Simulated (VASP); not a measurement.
# Ga16As15 (a cell with a defect): single point with PBE

Ga16As15 (a cell with a defect):

```xyz
31
Lattice="-5.6650 5.6650 -5.6650 5.6650 5.6650 5.6650 5.6650 -5.6650 -5.6650" Properties=species:S:1:pos:R:3 pbc="T T T"
Ga   -0.0269   -0.4010    0.0008
Ga    5.7985   -2.7044   -2.9987
Ga    5.6647   -0.0477    0.0194
Ga    5.6201    2.7442    2.7378
Ga    3.0740   -2.7633   -5.7865
Ga    3.0280   -0.2742   -3.0395
Ga    2.6565    2.9658    0.1604
Ga    2.9430    5.7567    2.9612
Ga    0.0013   -0.0448   -5.6524
Ga   -0.1525    2.8993   -2.5659
Ga   -0.0237    5.8205   -0.0123
Ga    5.7135    2.7344   -2.7107
Ga   -2.7324    2.7377   -5.6000
Ga   -2.9756    5.7652   -2.9585
Ga    2.7132    2.7418   -5.6905
Ga    2.6075    5.3849   -2.6236
As    5.6668   -3.6855   -5.6537
As    4.2870   -1.5111   -1.4193
As    4.1384    1.3952    1.2792
As    4.1781    4.0721    4.2009
As    1.4458   -1.5407   -4.3128
As    1.4640    4.5855    1.4856
As    7.1872    1.3884   -1.2498
As   -1.2709    1.3890   -4.1277
As   -1.5129    4.5766   -1.4881
As    4.1975    1.4750   -4.1893
As    4.2283    4.1527   -1.3603
As   -4.2159    4.0841   -4.1956
As    1.2594    1.3961   -7.1790
As    1.3266    4.1154   -4.1960
As    1.4641    7.1395   -1.4559
```

```yaml
Program: VASP 6.6.1
Task: single point
Functional: PBE
Potentials_or_basis: VASP PAW PBE potentials, release 64 (Ga_d, As)
Cutoff: 400 eV
k_mesh: 1 × 1 × 1, shifted
Occupations: fermi-dirac, width 0.01 eV
Spin: no spin polarisation
Dipole_correction: no
Charge: 3
Further_INCAR_settings: LREAL = Auto; ALGO = Normal; EDIFF = 1e-06; NBANDS = 162; NELECT = 280.0
```

- Largest force: 0.040 eV/Å

Forces on the atoms (eV/Å):
```
Ga   0.017  0.013 -0.005
Ga  -0.009 -0.007 -0.013
Ga  -0.008  0.001  0.006
Ga   0.000 -0.005 -0.010
Ga  -0.014  0.016  0.000
Ga  -0.001  0.004  0.006
Ga  -0.027 -0.024 -0.016
Ga   0.004 -0.005 -0.001
Ga  -0.004  0.001  0.004
Ga   0.011  0.004 -0.024
Ga   0.004  0.002  0.011
Ga  -0.007  0.007 -0.008
Ga   0.005  0.001 -0.003
Ga  -0.003 -0.008 -0.007
Ga   0.004 -0.002  0.001
Ga   0.011  0.007  0.000
As  -0.002 -0.016  0.021
As   0.005 -0.003  0.005
As   0.010  0.000  0.009
As  -0.010  0.003 -0.007
As  -0.005 -0.010 -0.001
As   0.018  0.027  0.010
As   0.000 -0.005  0.001
As  -0.007 -0.001 -0.001
As  -0.003  0.013  0.001
As  -0.003 -0.004  0.000
As   0.013  0.000 -0.004
As   0.008  0.003  0.019
As  -0.001  0.000  0.012
As   0.000 -0.010 -0.004
As  -0.006 -0.002 -0.001
```

Levels at points of the mesh, in eV from the Fermi level:
| k point | band 136 | band 137 | band 138 | band 139 | band 140 | band 141 | band 142 | band 143 | band 144 | band 145 |
| --- | --- | --- | --- | --- | --- | --- | --- | --- | --- | --- |
| (0.25, 0.25, 0.25) | -0.59 | -0.56 | -0.43 | -0.39 | -0.24 | 0.62 | 1.11 | 1.46 | 1.51 | 1.66 |

It took 3.6 min on 1 thread of Intel(R) Xeon(R) Processor (Emerald Rapids), with other jobs on the host, peak memory 0.57 GiB.

Caveat: the k points lie up to 0.78 Å⁻¹ apart; the cell carries a net charge on a neutralising background, which shifts energy and pressure; the cell is charged against a uniform background, so pressure and absolute levels hang on convention.
